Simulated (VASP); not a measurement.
Here is a VASP 6.6.1 calculation.

INCAR

```
ALGO = Normal
EDIFF = 1E-6
ENCUT = 600
GGA = PE
GGA_COMPAT = F
ISIF = 2
ISMEAR = 0
LASPH = T
LCHARG = F
LMAXMIX = 6
LREAL = F
LWAVE = F
NBANDS = 34
NELM = 200
PREC = Accurate
SIGMA = 0.1
```

Contents of KPOINTS:

```
k-points
0
Gamma
  6 6 4
```

File POSCAR:

```
HoHgF4
1.0
    4.1235591500      0.0000000000      0.0000000000
   -2.0617795800      3.5711069800      0.0000000000
    0.0000000000      0.0000000000      6.9831733400
Ho Hg F
1 1 4
Direct
    0.0000000000      0.0000000000      0.5000000000
    0.0000000000      0.0000000000      0.0000000000
    0.0000000000      0.0000000000      0.7511812400
    0.0000000000      0.0000000000      0.2488187600
    0.3333333300      0.6666666700      0.0000000000
    0.6666666700      0.3333333300      0.0000000000
```

Potentials or basis: VASP PAW PBE potentials, release 64 (Ho_3, Hg, F), 4f in core.

Launch:

```console
$ cat potpaw_PBE.64/Ho_3/POTCAR potpaw_PBE.64/Hg/POTCAR potpaw_PBE.64/F/POTCAR > POTCAR
$ mpirun -np 1 vasp_std > vasp.out
```

**Question.** What does it give for the band gap on the k mesh?

**Answer.** Zero (an odd number of electrons rules out a gap without spin polarisation).

**Question.** What does it give for the pressure?

**Answer.** 57.4 GPa.

**Question.** Predict the largest force.

**Answer.** 2.355 eV/Å.

Forces on the atoms (eV/Å):
```
Ho   0.000  0.000  0.000
Hg   0.000  0.000  0.000
F    0.000  0.000  2.355
F    0.000  0.000 -2.355
F    0.000  0.000  0.000
F    0.000  0.000  0.000
```

Caveat: the cell stands under pressure; spin-orbit coupling is left out, which moves the levels of the heavy elements; the 4f electrons are frozen in the core, so they carry no moment and show no levels; an odd number of electrons without spin polarisation forces a metal; a magnetic or distorted state may lie lower; the run has no spin polarisation. With open d or f shells a metallic result of PBE can be an artefact of self-interaction; +U or a hybrid may open a gap.

Cost: the PBE single point behind this (6 atoms in its input) needed 56 s on one MPI rank of Intel Xeon 6975P-C (Granite Rapids). The host was shared with other jobs.
